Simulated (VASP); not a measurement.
# Si (Fd-3m) in VASP: a series of runs

Si is run at these levels: PBEsol; tasks: elastic constants.

Program: VASP 6.6.1. These are calculated values, not measurements. Logs are shortened: lines on timing, memory, paths and dates and some standing lists are left out, and cuts for length are marked.

### Step 1. The cell of the first run

The structure is cubic, space group Fd-3m (No. 227). The conventional cell has a = 5.181 Å, b = 5.181 Å, c = 5.181 Å, α = 90.00°, β = 90.00°, γ = 90.00°. Si (site symmetry -43m) has 4 Si at 2.24 Å within 3.0 Å.

### Step 2. Elastic constants, PBEsol

File INCAR:

```
SYSTEM = Si
PREC = Accurate
ENCUT = 600
EDIFF = 1E-8
ISMEAR = 0
SIGMA = 0.01
LREAL = .FALSE.
LASPH = .TRUE.
NELM = 100
ALGO = Normal
ISIF = 3
LWAVE = .FALSE.
LCHARG = .FALSE.
GGA = PS
IBRION = 6
NFREE = 2
POTIM = 0.015
NSW = 1
```

File KPOINTS:

```
regular mesh
0
G
  12 12 12
  0 0 0
```

File POSCAR:

```
Si
1.0
    0.0000000000      2.5906052886      2.5906052886
    2.5906052886      0.0000000000      2.5906052886
    2.5906052886      2.5906052886      0.0000000000
Si
2
Direct
    0.5000000000      0.5000000000      0.5000000000
    0.7500000000      0.7500000000      0.7500000000
```

Potentials or basis: VASP PAW PBE potentials, release 64 (Si).

Launch:

```
$ cat potpaw_PBE.64/Si/POTCAR > POTCAR
$ mpirun -np 1 vasp_std > vasp.out
```

OUTCAR:

```text
SYSTEM = Si
   PREC = Accurate
   ENCUT = 600
   EDIFF = 1E-8
   ISMEAR = 0
   LREAL = .FALSE.
   LASPH = .TRUE.
   NELM = 100
   ISIF = 3
   GGA = PS
   IBRION = 6
   NFREE = 2
   POTIM = 0.015
   NSW = 1

 ion  position               nearest neighbor table
   1  0.500  0.500  0.500-   2 2.24   2 2.24   2 2.24   2 2.24
   2  0.750  0.750  0.750-   1 2.24   1 2.24   1 2.24   1 2.24

  LATTYP: Found a face centered cubic cell.
 ALAT       =     5.1812105772

  Lattice vectors:

 A1 = (   0.0000000000,   2.5906052886,   2.5906052886)
 A2 = (   2.5906052886,   0.0000000000,   2.5906052886)
 A3 = (   2.5906052886,   2.5906052886,   0.0000000000)

Analysis of symmetry for initial positions (statically):
=====================================================================
 Subroutine PRICEL returns:
 Original cell was already a primitive cell.

 Routine SETGRP: Setting up the symmetry group for a
 face centered cubic supercell.

 Subroutine GETGRP returns: Found 48 space group operations
 (whereof 24 operations were pure point group operations)
 out of a pool of 48 trial point group operations.

The static configuration has the point symmetry T_d .
 The point group associated with its full space group is O_h .

Analysis of symmetry for dynamics (positions and initial velocities):
=====================================================================
 Subroutine PRICEL returns:
 Original cell was already a primitive cell.

 Routine SETGRP: Setting up the symmetry group for a
 face centered cubic supercell.

 Subroutine GETGRP returns: Found 48 space group operations
 (whereof 24 operations were pure point group operations)
 out of a pool of 48 trial point group operations.

The dynamic configuration has the point symmetry T_d .
 The point group associated with its full space group is O_h .

 Subroutine INISYM returns: Found 48 space group operations
 (whereof 24 operations are pure point group operations),
 and found     1 'primitive' translations

----------------------------------------------------------------------------------------

                                     Primitive cell

  volume of cell :      34.7723

  direct lattice vectors                    reciprocal lattice vectors
     0.000000000  2.590605289  2.590605289    -0.193005087  0.193005087  0.193005087
     2.590605289  0.000000000  2.590605289     0.193005087 -0.193005087  0.193005087
     2.590605289  2.590605289  0.000000000     0.193005087  0.193005087 -0.193005087

  length of vectors
     3.663669134  3.663669134  3.663669134     0.334294617  0.334294617  0.334294617

  position of ions in fractional coordinates (direct lattice)
     0.500000000  0.500000000  0.500000000
     0.750000000  0.750000000  0.750000000

  ion indices of the primitive-cell ions
   primitive index   ion index
                 1           1
                 2           2

----------------------------------------------------------------------------------------

 KPOINTS: regular mesh

Automatic generation of k-mesh.
 Grid dimensions read from file:
 generate k-points for:   12   12   12

 Generating k-lattice:

  Cartesian coordinates                     Fractional coordinates (reciprocal lattice)
    -0.016083757  0.016083757  0.016083757     0.083333333  0.000000000  0.000000000
     0.016083757 -0.016083757  0.016083757     0.000000000  0.083333333  0.000000000
     0.016083757  0.016083757 -0.016083757     0.000000000  0.000000000  0.083333333

  Length of vectors
     0.027857885  0.027857885  0.027857885

  Shift w.r.t. Gamma in fractional coordinates (k-lattice)
     0.000000000  0.000000000  0.000000000

 Subroutine IBZKPT returns following result:
 ===========================================

 Found     72 irreducible k-points:

 Following reciprocal coordinates:
            Coordinates               Weight
  0.000000  0.000000  0.000000      1.000000
  0.083333  0.000000  0.000000      8.000000
  0.166667  0.000000  0.000000      8.000000
[... 54 lines left out ...]
   EFERMI =   0.00;   METHOD = LEGACY
   ISMEAR =     0;   SIGMA  =   0.01  broadening in eV -4-tet -1-fermi 0-gaus
   EFERMI_NEDOS =   21; number of points for ismear=-14 and -15
   IALGO  =     38    algorithm
   IMIX   =      4    mixing-type and parameters
     AMIX     =   0.40;   BMIX     =  1.00
     AMIX_MAG =   1.60;   BMIX_MAG =  1.00
  volume/ion in A,a.u.               =      17.39       117.33
  Fermi-wavevector in a.u.,A,eV,Ry     =   1.003137  1.895654 13.691323  1.006284
  Thomas-Fermi vector in A             =   2.135669
   LORBIT       =      0    0 simple, 1 ext, 2 COOP (PROOUT), +10 PAW based schemes
   GGA     = PS    functional components
   LHFCALC =     F    Hartree Fock is set to
   AEXX    =    0.0000 exact exchange contribution
   IVDW    =     0    specifies the selected vdW correction
   LEPSILON=     F    determine dielectric tensor
   LRPA    =     F    only Hartree local field effects (RPA)
 finite differences with symmetry
 non-spin polarized calculation
 Gauss-broadening in eV      SIGMA  =   0.01
  energy-cutoff  :      600.00
  volume of cell :       34.77
 maximum number of plane-waves:      1211
 NGX is ok and might be reduce to    30
   NGX = 15   NGY = 15   NGZ = 15

--------------------------------------- Ionic step        1  -------------------------------------------

 number of electron       8.0000000 magnetization

 Free energy of the ion-electron system (eV)
  ---------------------------------------------------
  ext. energy  EPLUGINS =         0.00000000
  ---------------------------------------------------
  free energy    TOTEN  =       -11.22301254 eV

  energy without entropy =      -11.22301254  energy(sigma->0) =      -11.22301254

------------------------ aborting loop because EDIFF is reached ----------------------------------------

  FORCE on cell =-STRESS in cart. coord.  units (eV):
  Direction    XX          YY          ZZ          XY          YZ          ZX
  --------------------------------------------------------------------------------------
  -------------------------------------------------------------------------------------
  Total        3.9480455      3.9480455      3.9480455      0.0000000      0.0000000     -0.0000000
  in kB      181.9110116    181.9110116    181.9110116      0.0000000      0.0000000     -0.0000000
  external PRESSURE =     181.9110116 kB  Pullay stress =       0.0000000 kB
[... 89 lines left out ...]
  FREE ENERGIE OF THE ION-ELECTRON SYSTEM (eV)
  ---------------------------------------------------
  free  energy   TOTEN  =       -11.1584017499 eV

  energy  without entropy=      -11.1583952198  energy(sigma->0) =      -11.15839848

[... ionic steps 4 to 12 ...]

--------------------------------------- Ionic step       13  -------------------------------------------

 number of electron       8.0000000 magnetization

------------------------ aborting loop because EDIFF is reached ----------------------------------------
[... 67 lines left out ...]
--------------------------------------- Ionic step       15  -------------------------------------------

 number of electron       8.0000000 magnetization

 Free energy of the ion-electron system (eV)
  ---------------------------------------------------
  ext. energy  EPLUGINS =         0.00000000
  ---------------------------------------------------
  free energy    TOTEN  =       -11.22101660 eV

  energy without entropy =      -11.22101660  energy(sigma->0) =      -11.22101660

 E-fermi :   7.4460     XC(G=0): -10.1042

 val. band max:        7.3906941857   @ k =   0.0000   0.0000   0.0000
 cond. band min:       7.4858977312   @ k =   0.0000   0.4167   0.4167
 fundamental gap:      0.0952035455
 Fermi energy:         7.4459587040

 k-point     1 :       0.0000    0.0000    0.0000
  band No.  band energies     occupation
      1      -5.7115      2.00000
      2       7.2388      2.00000
      3       7.3153      2.00000
      4       7.3907      2.00000
      5       9.8336      0.00000
      6       9.8742      0.00000
      7       9.9165      0.00000
      8      12.3202      0.00000
[... 243 lines left out ...]
 k-point    24 :      -0.4167    0.1667    0.0000
  band No.  band energies     occupation
      1      -2.6942      2.00000
      2      -0.0935      2.00000
      3       3.9351      2.00000
      4       5.5142      2.00000
      5       9.4155      0.00000
      6      11.6485      0.00000
      7      11.6912      0.00000
      8      15.7910      0.00000

 [... further k-points ...]
[... 5 lines left out ...]
  --------------------------------------------------------------------------------------
  -------------------------------------------------------------------------------------
  Total        3.9465508      3.9527297      3.9527297      0.0000000     -0.2584580      0.0000000
  in kB      181.8421414    182.1268437    182.1268437      0.0000000    -11.9087671      0.0000000
  external PRESSURE =     182.0319429 kB  Pullay stress =       0.0000000 kB
[... 17 lines left out ...]
  FREE ENERGIE OF THE ION-ELECTRON SYSTEM (eV)
  ---------------------------------------------------
  free  energy   TOTEN  =       -11.2210165999 eV

  energy  without entropy=      -11.2210165999  energy(sigma->0) =      -11.22101660

 INTERNAL STRAIN TENSORS FROM STRAINED CELLS
 ============================================

 INTERNAL STRAIN TENSOR FOR ION    1 for displacements in x,y,z  (eV/Angst):
          X           Y           Z          XY          YZ          ZX
  --------------------------------------------------------------------------------
  x    -0.00000    -0.00000     0.00000     0.00000    17.23362     0.00000
  y    -0.00000     0.00000     0.00000     0.00000     0.00000    17.23365
  z    -0.00000    -0.00000    -0.00000    17.23362     0.00000     0.00000

 INTERNAL STRAIN TENSORS FROM DISPLACED ATOMS
 ============================================

 INTERNAL STRAIN TENSOR FOR ION    1 for displacements in x,y,z  (eV/Angst):
          X           Y           Z          XY          YZ          ZX
  --------------------------------------------------------------------------------
  x    -0.00000     0.00000     0.00000     0.00000    17.23070     0.00000
  y     0.00000    -0.00000     0.00000     0.00000     0.00000    17.23070
  z     0.00000     0.00000    -0.00000    17.23070     0.00000     0.00000

 INTERNAL STRAIN TENSOR FOR ION    2 for displacements in x,y,z  (eV/Angst):
          X           Y           Z          XY          YZ          ZX
  --------------------------------------------------------------------------------
  x     0.00000     0.00000     0.00000     0.00000   -17.23070     0.00000
  y     0.00000     0.00000     0.00000     0.00000     0.00000   -17.23070
  z     0.00000     0.00000     0.00000   -17.23070     0.00000     0.00000

 Eigenvectors and eigenvalues of the dynamical matrix
 ----------------------------------------------------

   1 f  =   17.571244 THz   110.403379 2PiTHz  586.113596 cm-1    72.668792 meV
             X         Y         Z           dx          dy          dz
      2.590605  2.590605  2.590605     0.707107    0.000000    0.000000
      3.885908  3.885908  3.885908    -0.707107    0.000000    0.000000
[... 16 lines left out ...]
   5 f  =    0.000000 THz     0.000000 2PiTHz    0.000000 cm-1     0.000000 meV
             X         Y         Z           dx          dy          dz
      2.590605  2.590605  2.590605     0.707107    0.000000    0.000000
      3.885908  3.885908  3.885908     0.707107    0.000000    0.000000

   6 f/i=    0.000000 THz     0.000001 2PiTHz    0.000005 cm-1     0.000001 meV
             X         Y         Z           dx          dy          dz
      2.590605  2.590605  2.590605     0.000000    0.500000    0.500000
      3.885908  3.885908  3.885908     0.000000    0.500000    0.500000

--------------------------------------------------------------------------------------------------------

 ELASTIC MODULI CONTR FROM IONIC RELAXATION (kBar)
 Direction    XX          YY          ZZ          XY          YZ          ZX
 --------------------------------------------------------------------------------
 XX          -0.0000      0.0000      0.0000      0.0000      0.0000      0.0000
 YY           0.0000     -0.0000      0.0000      0.0000      0.0000      0.0000
 ZZ           0.0000      0.0000     -0.0000      0.0000      0.0000      0.0000
 XY           0.0000      0.0000      0.0000   -771.1426      0.0000      0.0000
 YZ           0.0000      0.0000      0.0000      0.0000   -771.1426      0.0000
 ZX           0.0000      0.0000      0.0000      0.0000      0.0000   -771.1426
 --------------------------------------------------------------------------------

 TOTAL ELASTIC MODULI (kBar)
 Direction    XX          YY          ZZ          XY          YZ          ZX
 --------------------------------------------------------------------------------
 XX        2012.0587   1166.1479   1166.1479     -0.0000      0.0000      0.0000
 YY        1166.1479   2012.0587   1166.1479      0.0000      0.0000      0.0000
 ZZ        1166.1479   1166.1479   2012.0587      0.0000     -0.0000     -0.0000
 XY          -0.0000      0.0000      0.0000    749.4848      0.0000      0.0000
 YZ           0.0000      0.0000     -0.0000      0.0000    749.4848      0.0000
 ZX           0.0000      0.0000     -0.0000      0.0000      0.0000    749.4848
 --------------------------------------------------------------------------------
```

Run time: 9.2 min. Hardware: 1 thread of AMD EPYC 9R45 (Zen 5), shared host; peak memory 0.33 GiB.

Results:

```yaml
Elastic_constants_C11_C12_C44: 219, 135, 75 GPa
Voigt_bulk_modulus: 163 GPa
Highest_phonon_frequency_at_Γ: 586 cm⁻¹
```

Phonon frequencies in cm⁻¹ (negative: imaginary):
```tsv
q point	frequencies
(0.000, 0.000, 0.000)	0 0 0 586 586 586
```

Elastic tensor in Voigt notation (GPa, in the Cartesian axes of the cell as first typed):
```
219 135 135   0   0   0
135 219 135   0   0   0
135 135 219   0   0   0
  0   0   0  75   0   0
  0   0   0   0  75   0
  0   0   0   0   0  75
```

Clamped-ion elastic tensor (GPa):
```
219 135 135   0   0   0
135 219 135   0   0   0
135 135 219   0   0   0
  0   0   0 152   0   0
  0   0   0   0 152   0
  0   0   0   0   0 152
```

Note on the elastic constants: the cell is under a pressure of 18.2 GPa, the mean of the first three numbers on OUTCAR's first "in kB" line. By convention, VASP's IBRION = 6 tables give the curvature of the energy in logarithmic strain, while the moduli and stability follow from the slopes of stress against strain. In a stressed cell the two differ by the pressure in the nine constants of the upper-left block (C11, C12, …, C33). So 18.2 GPa was added to those nine, and the others, such as C44, are unchanged. That makes C11 219 GPa in place of 201, and the Voigt bulk modulus 163 GPa in place of 145. The table in the OUTCAR excerpt is as VASP printed it.

Caveat: the cell is under stress, which shifts elastic constants; the PAW data sets were made with another functional, which shifts forces and pressure a little.

### Step 3. Elastic constants, PBEsol

This run uses another cell than the first one, of 18.79 Å³/atom.

File INCAR:

```
  PREC = Accurate
  ENCUT = 600
  EDIFF = 1E-8
  ISMEAR = 0
  SIGMA = 0.01
  LREAL = F
  LASPH = T
  NELM = 60
  ALGO = Normal
  ISIF = 3
  LWAVE = F
  LCHARG = F
  GGA = PS
  IBRION = 6
  NFREE = 2
  POTIM = 0.015
  NSW = 1
```

File KPOINTS:

```
regular mesh
0
Gamma
  12 12 12
```

File POSCAR:

```
Si
1.0
    0.0000000000      2.6586320657      2.6586320657
    2.6586320657      0.0000000000      2.6586320657
    2.6586320657      2.6586320657      0.0000000000
Si
2
Direct
    0.5000000000      0.5000000000      0.5000000000
    0.7500000000      0.7500000000      0.7500000000
```

Potentials or basis: VASP PAW PBE potentials, release 64 (Si).

Launch:

```
$ cat potpaw_PBE.64/Si/POTCAR > POTCAR
$ mpirun -np 1 vasp_std > vasp.out
```

Wall time 9.7 min (1 thread of AMD EPYC 9R45 (Zen 5), shared host); peak memory 0.35 GiB.

The run converged. Its results:

- Elastic constants C11, C12, C44: 184, 92, 76 GPa
- Voigt bulk modulus: 123 GPa
- Highest phonon frequency at Γ: 543 cm⁻¹

Phonon frequencies in cm⁻¹ (negative: imaginary):
```
              q point        frequencies
(0.000, 0.000, 0.000)  0 0 0 543 543 543
```

Elastic tensor in Voigt notation (GPa, in the Cartesian axes of the cell as first typed):
```
184  92  92   0   0   0
 92 184  92   0   0   0
 92  92 184   0   0   0
  0   0   0  76   0   0
  0   0   0   0  76   0
  0   0   0   0   0  76
```

Clamped-ion elastic tensor (GPa):
```
184  92  92   0   0   0
 92 184  92   0   0   0
 92  92 184   0   0   0
  0   0   0 124   0   0
  0   0   0   0 124   0
  0   0   0   0   0 124
```

Note on the elastic constants: here the cell is under a pressure of 7.1 GPa, so 7.1 GPa was added to the nine constants of the upper-left block (C11, C12, …, C33). That makes C11 184 GPa in place of 177, and the Voigt bulk modulus 123 GPa in place of 115.

Caveat: the cell is under stress, which shifts elastic constants; the PAW data sets were made with another functional, which shifts forces and pressure a little.

### Step 4. Elastic constants, PBEsol

This run uses another cell than the first one, of 15.90 Å³/atom.

File INCAR:

```
PREC = Accurate
ENCUT = 600
EDIFF = 1E-8
ISMEAR = 0
SIGMA = 0.01
LREAL = False
LASPH = True
NELM = 100
ALGO = Normal
ISIF = 3
LWAVE = False
LCHARG = False
GGA = PS
NBANDS = 11
IBRION = 6
NFREE = 2
POTIM = 0.015
NSW = 1
```

File KPOINTS:

```
regular mesh
0
Gamma
  14 14 14
```

File POSCAR:

```
Si
1.0
    0.0000000000      2.5144740744      2.5144740744
    2.5144740744      0.0000000000      2.5144740744
    2.5144740744      2.5144740744      0.0000000000
Si
2
Direct
    0.5000000000      0.5000000000      0.5000000000
    0.7500000000      0.7500000000      0.7500000000
```

Launch:

```
$ cat potpaw_PBE.64/Si/POTCAR > POTCAR
$ mpirun -np 1 vasp_std > vasp.out
```

Run time: 16 min. Hardware: 1 thread of AMD EPYC 9R45 (Zen 5), shared host; peak memory 0.5 GiB.

The run converged. Its results:

- Elastic constants C11, C12, C44: 264, 199, 51 GPa
- Voigt bulk modulus: 221 GPa
- Highest phonon frequency at Γ: 628 cm⁻¹

Phonon frequencies in cm⁻¹ (negative: imaginary):
```csv
q point,frequencies
"(0.000, 0.000, 0.000)",0 0 0 628 628 628
```

Elastic tensor in Voigt notation (GPa, in the Cartesian axes of the cell as first typed):
```
264 199 199   0   0   0
199 264 199   0   0   0
199 199 264   0   0   0
  0   0   0  51   0   0
  0   0   0   0  51   0
  0   0   0   0   0  51
```

Clamped-ion elastic tensor (GPa):
```
264 199 199   0   0   0
199 264 199   0   0   0
199 199 264   0   0   0
  0   0   0 187   0   0
  0   0   0   0 187   0
  0   0   0   0   0 187
```

Note on the elastic constants: here the cell is under a pressure of 35.3 GPa, so 35.3 GPa was added to the nine constants of the upper-left block (C11, C12, …, C33). That makes C11 264 GPa in place of 229, and the Voigt bulk modulus 221 GPa in place of 186.

Caveat: the cell is under stress, which shifts elastic constants; the PAW data sets were made with another functional, which shifts forces and pressure a little.
